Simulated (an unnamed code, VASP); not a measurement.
# GaP: VASP beside the unnamed code

```
CELL_PARAMETERS angstrom
3.88121 0.00000 0.00000
-1.94060 3.36122 0.00000
0.00000 0.00000 18.29361
ATOMIC_POSITIONS crystal
Ga 0.33333 0.66667 0.26768
Ga 0.44444 0.55556 0.47304
P 0.66667 0.33333 0.24599
P 0.77778 0.22222 0.45135
```

Alike in both runs: task single point; functional PBE; dispersion D3(BJ); k mesh 9 × 9 × 1; occupations gaussian, width 0.05 eV; no spin polarisation.

```csv
,VASP,unnamed code
version,VASP 6.6.1,unnamed code
potentials or method,"VASP PAW PBE potentials, release 64 (Ga_d, P), cutoff 400 eV","scalar-relativistic, plane waves, PAW"
valence electrons in the cell,36,36
```

The unnamed code gave:

```
gap on the k mesh at the Fermi level (eV) : 0.82
least direct gap on the mesh (eV)         : 0.88
rms of the force components (eV/Å)        : 0.104
```

Q: Estimate VASP's values.

A: gap on the k mesh at the Fermi level (eV): 0.83; least direct gap on the mesh (eV): 0.89; rms of the force components (eV/Å): 0.104.

How long it took:

|  | VASP | unnamed code |
| --- | --- | --- |
| wall time | not given | 28 s |
| run on | 1 core | 1 thread |
| processor | AMD EPYC 7R43 (Zen 3) | Arm Neoverse N1 |
| launch command | `mpirun -np 1 vasp_std > vasp.out` | `dft run input.yaml --threads 1 --pin off --max-ram 3072MiB --backend cpu --events-out ev --progress --plain --runs-dir out` |

Each run was timed once on a host shared with other jobs, which can slow it. A time includes anything else that the run computed. The unnamed code was a development build.
